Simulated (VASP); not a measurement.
Input of a VASP 6.6.1 run:

Contents of INCAR:

```
SYSTEM = Si
PREC = Accurate ; ENCUT = 520
EDIFF = 1E-6 ; ISMEAR = 0
SIGMA = 0.05 ; LREAL = Auto
LASPH = .TRUE. ; NELM = 80
ALGO = Normal ; ISIF = 2
LWAVE = .FALSE. ; LCHARG = .FALSE.
GGA = PE ; IBRION = 2
NSW = 80 ; EDIFFG = -0.03
NELECT = 254.0 ; NCORE = 4
```

Contents of KPOINTS:

```
regular mesh
0
G
  1 1 1
  0 0 0
```

The input POSCAR:

```
Si
1.0
   10.8600000000      0.0000000000      0.0000000000
    0.0000000000     10.8600000000      0.0000000000
    0.0000000000      0.0000000000     10.8600000000
Si
63
Direct
    0.5025594000      0.0021359000     -0.0016724000
    0.6236020000      0.1259352000      0.1274665000
    0.7484507000      0.2481183000      0.0008755000
    0.8759025000      0.3767580000      0.1231712000
    0.7502262000     -0.0003345000      0.2510044000
    0.8760893000      0.1185032000      0.3727962000
    0.0018274000     -0.0017252000      0.0030578000
    0.1243196000      0.1266067000      0.1262443000
    0.2488062000      0.2556556000     -0.0043419000
    0.3732140000      0.3778537000      0.1282144000
    0.6260729000      0.6254681000      0.1250175000
    0.7472150000      0.7518188000      0.0009046000
    0.8749501000      0.8750157000      0.1204726000
    0.2507657000      0.0005245000      0.2474145000
    0.3692664000      0.1286533000      0.3760875000
    0.4985699000      0.2500246000      0.2524709000
    0.6216106000      0.3780081000      0.3762623000
    0.7506982000      0.4959038000      0.2495816000
    0.8756778000      0.6251926000      0.3746209000
    0.4970341000      0.0008473000      0.4992231000
    0.6253899000      0.1241161000      0.6256986000
    0.7477975000      0.2567620000      0.5009740000
    0.8739707000      0.3748013000      0.6257311000
    0.7460734000     -0.0046455000      0.7542919000
    0.8738264000      0.1249004000      0.8760574000
   -0.0021211000      0.5015099000     -0.0000688000
    0.1251784000      0.6218292000      0.1258445000
    0.2502668000      0.7529835000     -0.0016966000
    0.3746899000      0.8750064000      0.1252744000
    0.0032502000      0.2499588000      0.2502720000
    0.1232705000      0.3727157000      0.3756478000
    0.2525313000      0.4972345000      0.2550763000
    0.3785767000      0.6220260000      0.3753939000
    0.5027649000      0.7487283000      0.2459051000
    0.6252764000      0.8739765000      0.3770328000
   -0.0055289000     -0.0079262000      0.4981329000
    0.1261102000      0.1293583000      0.6254430000
    0.2465503000      0.2515242000      0.5015855000
    0.3702373000      0.3781156000      0.6303318000
    0.5000082000      0.4963296000      0.4996639000
    0.6248182000      0.6194950000      0.6286174000
    0.7464862000      0.7473296000      0.4994023000
    0.8783663000      0.8762700000      0.6203040000
    0.2518336000      0.0004572000      0.7489785000
    0.3752045000      0.1239395000      0.8775146000
    0.5044294000      0.2447323000      0.7505170000
    0.6247240000      0.3708349000      0.8753867000
    0.7482624000      0.4982988000      0.7495014000
    0.8753554000      0.6235816000      0.8759830000
    0.0032088000      0.7496454000      0.2474089000
    0.1226322000      0.8720755000      0.3784683000
   -0.0037067000      0.5008765000      0.4990289000
    0.1242081000      0.6255036000      0.6263010000
    0.2488973000      0.7419880000      0.4983212000
    0.3795290000      0.8780238000      0.6202116000
   -0.0003355000      0.2522668000      0.7502206000
    0.1252621000      0.3685386000      0.8735501000
    0.2508391000      0.5007781000      0.7477914000
    0.3730938000      0.6281939000      0.8716315000
    0.5027154000      0.7518249000      0.7546657000
    0.6225852000      0.8730970000      0.8803996000
   -0.0036013000      0.7540417000      0.7529233000
    0.1266840000      0.8732012000      0.8774868000
```

Potentials or basis: VASP PAW PBE potentials, release 64 (Si).

Launch:

```sh
$ cat potpaw_PBE.64/Si/POTCAR > POTCAR
$ mpirun -np 4 vasp_gam > vasp.out
```

Task: What does it give for the energy gained by relaxing?

Result: 17.7 meV/atom.

Final structure:
```
CELL_PARAMETERS angstrom
10.86000 0.00000 0.00000
0.00000 10.86000 0.00000
0.00000 0.00000 10.86000
ATOMIC_POSITIONS crystal
Si 0.49967 0.99923 0.00034
Si 0.62431 0.12430 0.12507
Si 0.74708 0.25216 0.00102
Si 0.87457 0.37515 0.12506
Si 0.74881 0.99858 0.25052
Si 0.87487 0.12471 0.37503
Si 0.99953 0.00044 0.99980
Si 0.12643 0.12528 0.12410
Si 0.25361 0.25308 0.00078
Si 0.38438 0.38520 0.11585
Si 0.61674 0.61547 0.11622
Si 0.74739 0.74670 0.00059
Si 0.87385 0.87455 0.12411
Si 0.24961 0.99919 0.25006
Si 0.37524 0.12630 0.37314
Si 0.49984 0.25332 0.24624
Si 0.62391 0.37462 0.37546
Si 0.74622 0.49903 0.24778
Si 0.87307 0.62416 0.37388
Si 0.49935 0.00037 0.49934
Si 0.62405 0.12524 0.62584
Si 0.74974 0.25030 0.50100
Si 0.87344 0.37648 0.62669
Si 0.74875 0.99969 0.75110
Si 0.87365 0.12621 0.87548
Si 0.99968 0.49963 0.00049
Si 0.12507 0.62356 0.12538
Si 0.25232 0.74693 0.00103
Si 0.37535 0.87404 0.12514
Si 0.00063 0.24994 0.24930
Si 0.12517 0.37505 0.37515
Si 0.25238 0.49878 0.24782
Si 0.37497 0.62399 0.37482
Si 0.49988 0.74613 0.24670
Si 0.62336 0.87278 0.37474
Si 0.99954 0.99993 0.50030
Si 0.12485 0.12415 0.62536
Si 0.25040 0.24999 0.50028
Si 0.37538 0.37511 0.62588
Si 0.49966 0.49951 0.50040
Si 0.62427 0.62367 0.62615
Si 0.74937 0.74920 0.50065
Si 0.87505 0.87517 0.62531
Si 0.24952 0.99860 0.75145
Si 0.37516 0.12485 0.87567
Si 0.49991 0.25219 0.75283
Si 0.61526 0.38180 0.88540
Si 0.74550 0.49896 0.75467
Si 0.87433 0.62400 0.87568
Si 0.99907 0.74955 0.24926
Si 0.12408 0.87432 0.37602
Si 0.99908 0.50028 0.50003
Si 0.12568 0.62322 0.62604
Si 0.25041 0.74933 0.50115
Si 0.37574 0.87483 0.62590
Si 0.99952 0.25068 0.75014
Si 0.12509 0.37474 0.87646
Si 0.25181 0.49900 0.75301
Si 0.38178 0.61801 0.88163
Si 0.49969 0.74778 0.75192
Si 0.62418 0.87365 0.87621
Si 0.00016 0.74903 0.75021
Si 0.12505 0.87310 0.87700
```

Caveat: the k points lie up to 0.58 Å⁻¹ apart; the cell carries a net charge on a neutralising background, which shifts energy and pressure.

Cost: the PBE relaxation behind this (63 atoms in its input) took 20 min of wall time on 4 MPI ranks of virtual AMD Turin. The host was shared with other jobs, which can slow a run.
